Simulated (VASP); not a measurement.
The system is Si2I.

```
Si I
1.0
     3.61438    0.00000    0.00000
     0.00000    3.61438    0.00000
     0.00000    0.00000   10.52935
Si I
4 2
Direct
  0.50000 0.00000 0.75530
  0.00000 0.50000 0.24470
  0.50000 0.00000 0.07760
  0.00000 0.50000 0.92240
  0.50000 0.00000 0.36650
  0.00000 0.50000 0.63350
```

The cell was generated, and may not be a known phase.

```yaml
Program: VASP 6.6.1
Task: relaxation of cell and atoms
Functional: PBE
Potentials_or_basis: VASP PAW PBE potentials, release 64 (Si, I)
Cutoff: 600 eV
k_mesh: 6 × 6 × 2
Occupations: gaussian, width 0.1 eV
Spin: no spin polarisation
```

At the start: pressure 2.1 GPa; volume 22.93 Å³/atom.

Problem. How do energy, volume and symmetry change on relaxing?

Solution. Over 31 steps the energy falls by 496.0 meV/atom and the volume is 24.63 Å³/atom (+7.4 %); space group P4/nmm (No. 129, to 0.1 Å) before and after.

The path:
```
step  energy change (eV)  largest force (eV/Å)  pressure (GPa)  volume (Å³)
   1              0.0000                1.5658            2.13       137.55
   2             -0.3563                1.3828           -1.00       143.70
   3             -0.5532                1.1179           -3.82       151.29
   4             -0.8276                0.9929           -3.62       147.53
   5             -1.4597                0.9448           -2.58       136.51
   6             -1.2236                2.4647           12.41       115.65
   7             -1.7137                1.0171           -1.19       131.18
   8             -1.8716                1.0118            3.46       123.31
   9             -1.8789                0.8434            1.82       125.44
  10             -1.8827                0.8987            2.40       124.62
  11             -2.1772                1.0732            3.12       126.09
  12             -2.2129                1.2319            3.66       126.51
  13             -2.6449                0.6657           -1.37       139.78
  14             -2.6589                0.6041           -1.91       142.09
  15             -2.8121                0.4077           -0.11       139.91
  16             -2.8378                0.3199            1.16       138.66
  17             -2.9309                0.2140            0.11       142.46
  18             -2.9325                0.2010            0.02       142.90
  19             -2.9325                0.1984            0.00       142.99
  20             -2.9452                0.1583           -0.16       143.93
  21             -2.9532                0.1999           -0.36       145.51
  22             -2.9608                0.1522           -0.12       145.23
  23             -2.9643                0.0920            0.21       144.89
  24             -2.9672                0.0828            0.07       145.46
  25             -2.9710                0.0587           -0.32       147.13
  26             -2.9732                0.0685           -0.14       146.99
  27             -2.9736                0.0908            0.31       146.61
  28             -2.9744                0.0809            0.10       146.78
  29             -2.9752                0.0429            0.12       146.95
  30             -2.9756                0.0143            0.15       147.17
  31             -2.9759                0.0188            0.00       147.79
```

Final structure:
```
Si I
1.0
     3.34571    0.00000    0.00000
     0.00000    3.34571    0.00000
     0.00000    0.00000   13.20262
Si I
4 2
Direct
  0.50000 0.00000 0.86822
  0.00000 0.50000 0.13178
  0.50000 0.00000 0.06034
  0.00000 0.50000 0.93966
  0.50000 0.00000 0.34375
  0.00000 0.50000 0.65625
```

Caveat: a cell axis changed by over 15 % at a fixed basis, so the end point is rough; this functional lacks dispersion, which binds layers or chains, so the pressure and a relaxed spacing across them are unreliable.

Cost: the PBE cell relaxation behind this (6 atoms in its input) took 15 min on one MPI rank of Intel Xeon Platinum 8488C (Sapphire Rapids). Launch command: `mpirun -np 1 vasp_std > vasp.out`. The host was shared, so the time is rough.
